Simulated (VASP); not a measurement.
# RuPt2 (P6/mmm) in VASP: single point with PBE

Aim: the single point of RuPt2 with PBE.

All numbers are computed with VASP 6.6.1; they aren't measurements. Logs are shortened: lines on timing, memory, paths and dates and some standing lists are left out, and cuts for length are marked.

### 1 The cell of the first run

It takes space group P6/mmm (No. 191, hexagonal). Conventional cell: a = 4.626 Å, b = 4.626 Å, c = 2.640 Å, α = 90.00°, β = 90.00°, γ = 120.00°. Within 3.5 Å of Ru (site symmetry 6/mmm) lie 2 Ru at 2.64 Å and 6 Pt at 2.67 Å. Pt (site symmetry -6m2) has 5 Pt at 2.64 to 2.67 Å and 3 Ru at 2.67 Å within 3.5 Å.

The cell was generated, and may not be a known phase.

### 2 Single point, PBE, collinear spin, ferromagnetic start

INCAR reads:

```
ALGO = Normal
EDIFF = 1E-6
ENCUT = 500
GGA = PE
GGA_COMPAT = F
ISIF = 2
ISMEAR = 0
ISPIN = 2
LASPH = T
LCHARG = T
LELF = T
LMAXMIX = 4
LORBIT = 11
LREAL = F
LVHAR = T
LWAVE = F
MAGMOM = 1 0 0
NBANDS = 28
NELM = 200
PREC = Accurate
SIGMA = 0.1
```

KPOINTS reads:

```
k-points
0
Gamma
  6 6 6
```

POSCAR reads:

```
RuPt2
1.0
    4.6260990933      0.0000000000      0.0000000000
   -2.3130495467      4.0063193353      0.0000000000
    0.0000000000      0.0000000000      2.6397447368
Ru Pt
1 2
Direct
    0.0000000000      0.0000000000      0.0000000000
    0.3333333333      0.6666666667      0.0000000000
    0.6666666667      0.3333333333      0.0000000000
```

Potentials or basis: VASP PAW PBE potentials, release 64 (Ru_pv, Pt).

The run is started by

```console
> cat potpaw_PBE.64/Ru_pv/POTCAR potpaw_PBE.64/Pt/POTCAR > POTCAR
> mpirun -np 1 vasp_std > vasp.out
```

OUTCAR:

```text
EDIFF = 1E-6
   ENCUT = 500
   GGA = PE
   ISIF = 2
   ISMEAR = 0
   ISPIN = 2
   LASPH = T
   LORBIT = 11
   LREAL = F
   NELM = 200
   PREC = Accurate

 ion  position               nearest neighbor table
   1  0.000  0.000  0.000-   2 2.67   3 2.67   3 2.67   2 2.67   3 2.67   2 2.67
   2  0.333  0.667  0.000-   3 2.67   1 2.67   3 2.67   1 2.67   1 2.67   3 2.67
   3  0.667  0.333  0.000-   2 2.67   1 2.67   2 2.67   1 2.67   1 2.67   2 2.67

  LATTYP: Found a hexagonal cell.
 ALAT       =     4.6260990933
 C/A-ratio  =     0.5706200156

  Lattice vectors:

 A1 = (   4.6260990933,   0.0000000000,   0.0000000000)
 A2 = (  -2.3130495467,   4.0063193353,   0.0000000000)
 A3 = (   0.0000000000,   0.0000000000,   2.6397447368)

Analysis of symmetry for initial positions (statically):
=====================================================================
 Subroutine PRICEL returns:
 Original cell was already a primitive cell.

 Routine SETGRP: Setting up the symmetry group for a
 hexagonal supercell.

 Subroutine GETGRP returns: Found 24 space group operations
 (whereof 24 operations were pure point group operations)
 out of a pool of 24 trial point group operations.

The static configuration has the point symmetry D_6h.

Analysis of symmetry for dynamics (positions and initial velocities):
=====================================================================
 Subroutine PRICEL returns:
 Original cell was already a primitive cell.

 Routine SETGRP: Setting up the symmetry group for a
 hexagonal supercell.

 Subroutine GETGRP returns: Found 24 space group operations
 (whereof 24 operations were pure point group operations)
 out of a pool of 24 trial point group operations.

The dynamic configuration has the point symmetry D_6h.

Analysis of structural, dynamic, and magnetic symmetry:
=====================================================================
 Subroutine PRICEL returns:
 Original cell was already a primitive cell.

 Routine SETGRP: Setting up the symmetry group for a
 hexagonal supercell.

 Subroutine GETGRP returns: Found 24 space group operations
 (whereof 24 operations were pure point group operations)
 out of a pool of 24 trial point group operations.

The overall configuration has the point symmetry D_6h.

 Subroutine INISYM returns: Found 24 space group operations
 (whereof 24 operations are pure point group operations),
 and found     1 'primitive' translations

----------------------------------------------------------------------------------------

                                     Primitive cell

  volume of cell :      48.9241

  direct lattice vectors                    reciprocal lattice vectors
     4.626099093  0.000000000  0.000000000     0.216164846  0.124802832  0.000000000
    -2.313049547  4.006319335  0.000000000     0.000000000  0.249605665  0.000000000
     0.000000000  0.000000000  2.639744737     0.000000000  0.000000000  0.378824508

  length of vectors
     4.626099093  4.626099093  2.639744737     0.249605665  0.249605665  0.378824508

  position of ions in fractional coordinates (direct lattice)
     0.000000000  0.000000000  0.000000000
     0.333333333  0.666666667  0.000000000
     0.666666667  0.333333333  0.000000000

  ion indices of the primitive-cell ions
   primitive index   ion index
                 1           1
                 2           2
                 3           3

----------------------------------------------------------------------------------------

 KPOINTS: k-points

Automatic generation of k-mesh.
 Grid dimensions read from file:
 generate k-points for:    6    6    6

 Generating k-lattice:

  Cartesian coordinates                     Fractional coordinates (reciprocal lattice)
     0.036027474  0.020800472  0.000000000     0.166666667 -0.000000000  0.000000000
     0.000000000  0.041600944  0.000000000     0.000000000  0.166666667  0.000000000
     0.000000000  0.000000000  0.063137418     0.000000000  0.000000000  0.166666667

  Length of vectors
     0.041600944  0.041600944  0.063137418

  Shift w.r.t. Gamma in fractional coordinates (k-lattice)
     0.000000000  0.000000000  0.000000000

 Subroutine IBZKPT returns following result:
 ===========================================

 Found     28 irreducible k-points:

 Following reciprocal coordinates:
            Coordinates               Weight
  0.000000  0.000000  0.000000      1.000000
  0.166667  0.000000  0.000000      6.000000
  0.333333  0.000000  0.000000      6.000000
  0.500000  0.000000  0.000000      3.000000
  0.166667  0.166667  0.000000      6.000000
  0.333333  0.166667  0.000000     12.000000
[... 16 lines left out ...]
  0.166667  0.000000  0.500000      6.000000
  0.333333  0.000000  0.500000      6.000000
 [... further k-points ...]
   k-points           NKPTS =     28   k-points in BZ     NKDIM =     28   number of bands    NBANDS=     28
   number of dos      NEDOS =    301   number of ions     NIONS =      3
   total plane-waves  NPLWV =  25920
   dimension x,y,z NGX =    36 NGY =   36 NGZ =   20
   dimension x,y,z NGXF=    72 NGYF=   72 NGZF=   40
   ions per type =               1   2
   NGX,Y,Z   is equivalent  to a cutoff of  12.94, 12.94, 12.60 a.u.
   NGXF,Y,Z  is equivalent  to a cutoff of  25.87, 25.87, 25.19 a.u.
 SYSTEM =  unknown system
   PREC   = accura    normal or accurate (medium, high low for compatibility)
   ISTART =      0    job   : 0-new  1-cont  2-samecut
   ICHARG =      2    charge: 1-file 2-atom 10-const
   ISPIN  =      2    spin polarized calculation?
   LNONCOLLINEAR =      F non collinear calculations
   LSORBIT =      F    spin-orbit coupling
   LASPH  =      T    aspherical Exc in radial PAW
   ENCUT  =  500.0 eV  36.75 Ry    6.06 a.u.   8.43  8.43  4.81*2*pi/ulx,y,z
   NELM   =    200;   NELMIN=  2; NELMDL= -5     # of ELM steps
   EDIFF  = 0.1E-05   stopping-criterion for ELM
   LREAL  =      F    real-space projection
   EDIFFG = 0.1E-04   stopping-criterion for IOM
   NSW    =      0    number of steps for IOM
   IBRION =     -1    ionic relax: 0-MD 1-quasi-New 2-CG
   NFREE  =      0    steps in history (QN), initial steepest desc. (CG)
   ISIF   =      2    stress and relaxation
   ISYM   =      2    0-nonsym 1-usesym 2-fastsym
   POTIM  = 0.5000    time-step for ionic-motion
   TEBEG  =    0.0;   TEEND  =   0.0 temperature during run
   PSTRESS=    0.0 pullay stress
   NELECT =      34.0000    total number of electrons
   NUPDOWN=      -1.0000    fix difference up-down
   EMIN   =  10.00;   EMAX   =-10.00  energy-range for DOS
   EFERMI =   0.00;   METHOD = LEGACY
   ISMEAR =     0;   SIGMA  =   0.10  broadening in eV -4-tet -1-fermi 0-gaus
   EFERMI_NEDOS =   21; number of points for ismear=-14 and -15
   IALGO  =     38    algorithm
   IMIX   =      4    mixing-type and parameters
     AMIX     =   0.40;   BMIX     =  1.00
     AMIX_MAG =   1.60;   BMIX_MAG =  1.00
  volume/ion in A,a.u.               =      16.31       110.05
  Fermi-wavevector in a.u.,A,eV,Ry     =   1.450086  2.740265 28.609630  2.102748
  Thomas-Fermi vector in A             =   2.567738
   LORBIT       =     11    0 simple, 1 ext, 2 COOP (PROOUT), +10 PAW based schemes
   GGA     = PE    functional components
   LHFCALC =     F    Hartree Fock is set to
   AEXX    =    0.0000 exact exchange contribution
   IVDW    =     0    specifies the selected vdW correction
   LEPSILON=     F    determine dielectric tensor
   LRPA    =     F    only Hartree local field effects (RPA)
 spin polarized calculation
 Gauss-broadening in eV      SIGMA  =   0.10
  energy-cutoff  :      500.00
  volume of cell :       48.92
 maximum number of plane-waves:      1263
 NGX is ok and might be reduce to    36

 number of electron      33.9999994 magnetization       0.0003530

 Free energy of the ion-electron system (eV)
  ---------------------------------------------------
  ext. energy  EPLUGINS =         0.00000000
  ---------------------------------------------------
  free energy    TOTEN  =       -20.19378758 eV

  energy without entropy =      -20.17393282  energy(sigma->0) =      -20.18386020

 E-fermi :   9.7784     XC(G=0): -12.9260

 val. band max:        9.7711100751   @ k =   0.3333   0.3333   0.0000
 cond. band min:       9.7905157342   @ k =   0.3333   0.3333   0.1667
 fundamental gap:      0.0194056591
 Fermi energy:         9.7784349667

 spin component 1

 k-point     1 :       0.0000    0.0000    0.0000
  band No.  band energies     occupation
      1     -33.0378      1.00000
      2     -33.0378      1.00000
      3     -32.6647      1.00000
      4       1.1782      1.00000
      5       4.1519      1.00000
      6       5.1089      1.00000
[... 20 lines left out ...]
     27      24.1118      0.00000
     28      25.3035      0.00000
[... 683 lines left out ...]
 k-point    24 :       0.3333    0.0000    0.5000
  band No.  band energies     occupation
      1     -33.2926      1.00000
      2     -32.9735      1.00000
      3     -32.9704      1.00000
      4       4.1042      1.00000
      5       4.5766      1.00000
      6       4.6513      1.00000
[... 20 lines left out ...]
     27      24.6502      0.00000
     28      25.0470      0.00000

 [... further k-points ...]

 spin component 2

 k-point     1 :       0.0000    0.0000    0.0000
  band No.  band energies     occupation
      1     -33.0376      1.00000
      2     -33.0376      1.00000
      3     -32.6644      1.00000
      4       1.1782      1.00000
      5       4.1519      1.00000
      6       5.1088      1.00000
[... 20 lines left out ...]
     27      24.1118      0.00000
     28      25.3036      0.00000
[... 683 lines left out ...]
 k-point    24 :       0.3333    0.0000    0.5000
  band No.  band energies     occupation
      1     -33.2922      1.00000
      2     -32.9732      1.00000
      3     -32.9702      1.00000
      4       4.1043      1.00000
      5       4.5767      1.00000
      6       4.6513      1.00000
[... 20 lines left out ...]
     27      24.6503      0.00000
     28      25.0470      0.00000

 [... further k-points ...]
[... 5 lines left out ...]
  --------------------------------------------------------------------------------------
  -------------------------------------------------------------------------------------
  Total        0.0110353      0.0110353     -0.1050580     -0.0000000     -0.0000000     -0.0000000
  in kB        0.3613869      0.3613869     -3.4404646     -0.0000000     -0.0000000     -0.0000000
  external PRESSURE =      -0.9058969 kB  Pullay stress =       0.0000000 kB

 VOLUME and BASIS-vectors are now :
 -----------------------------------------------------------------------------
  energy-cutoff  :      500.00
  volume of cell :       48.92
      direct lattice vectors                 reciprocal lattice vectors
     4.626099093  0.000000000  0.000000000     0.216164846  0.124802832  0.000000000
    -2.313049547  4.006319335  0.000000000     0.000000000  0.249605665  0.000000000
     0.000000000  0.000000000  2.639744737     0.000000000  0.000000000  0.378824508

 POSITION                                       TOTAL-FORCE (eV/Angst)
 -----------------------------------------------------------------------------------
      0.00000      0.00000      0.00000        -0.000000      0.000000      0.000000
     -0.00000      2.67088      0.00000         0.000000      0.000000      0.000000
      2.31305      1.33544      0.00000        -0.000000      0.000000      0.000000
 -----------------------------------------------------------------------------------
    total drift:                                0.000000      0.000000      0.000000

  FREE ENERGIE OF THE ION-ELECTRON SYSTEM (eV)
  ---------------------------------------------------
  free  energy   TOTEN  =       -20.1937875814 eV

  energy  without entropy=      -20.1739328165  energy(sigma->0) =      -20.18386020

 total charge

# of ion       s       p       d       tot
------------------------------------------
    1        0.350   6.195   5.926  12.471
    2        0.728   0.571   8.037   9.335
    3        0.728   0.571   8.037   9.335
--------------------------------------------------
tot          1.806   7.337  21.999  31.142

 magnetization (x)

# of ion       s       p       d       tot
------------------------------------------
    1        0.000   0.000   0.000   0.000
    2        0.000   0.000  -0.000  -0.000
    3        0.000   0.000  -0.000  -0.000
--------------------------------------------------
tot          0.000   0.000   0.000   0.000
```

It took 1.7 min on 1 thread of Intel Xeon 8481C, shared host; peak memory 0.22 GiB.

What came out:

```yaml
Free_energy: -20.1938 eV
Pressure: -0.1 GPa
Band_gap_on_the_k_mesh: zero (filled and empty bands overlap)
Net_moment: 0.00 μB per cell
Valence_electrons_inside_the_program's_atomic_spheres: Ru 12.47; Pt 9.34
```

Stress tensor (GPa, compression positive):
```
 0.04  0.00  0.00
 0.00  0.04  0.00
 0.00  0.00 -0.34
```

Levels at points of the mesh, in eV from the Fermi level:
Spin up:
```
           k point  band 15  band 16  band 17  band 18  band 19  band 20
(0.00, 0.00, 0.00)    -1.45    -0.90    -0.90     0.88     0.88     4.98
(0.50, 0.00, 0.00)    -0.57    -0.09     0.18     0.39     0.40     0.65
(0.00, 0.00, 0.50)    -0.99    -0.99    -0.90     1.27     1.88     4.68
(0.50, 0.00, 0.50)    -0.13     0.64     1.48     2.08     4.27     4.52
```
Spin down:
```tsv
k point	band 13	band 14	band 15	band 16	band 17	band 18	band 19	band 20	band 21	band 22
(0.00, 0.00, 0.00)	-2.65	-1.45	-1.45	-0.90	-0.90	0.88	0.88	4.98	6.95	6.95
(0.50, 0.00, 0.00)	-1.25	-0.81	-0.57	-0.09	0.18	0.39	0.40	0.65	1.32	6.73
(0.00, 0.00, 0.50)	-1.80	-1.80	-0.99	-0.99	-0.90	1.27	1.88	4.68	8.45	9.13
(0.50, 0.00, 0.50)	-1.93	-1.62	-0.13	0.64	1.48	2.08	4.27	4.52	4.74	5.41
```

Caveat: the k points lie up to 0.40 Å⁻¹ apart, too coarse for converged energies and pressures of a metal; an empty level that is flat over the whole mesh can mark a ghost state of the potentials, or a narrow d or f band; spin-orbit coupling is left out, which moves the levels of the heavy elements.
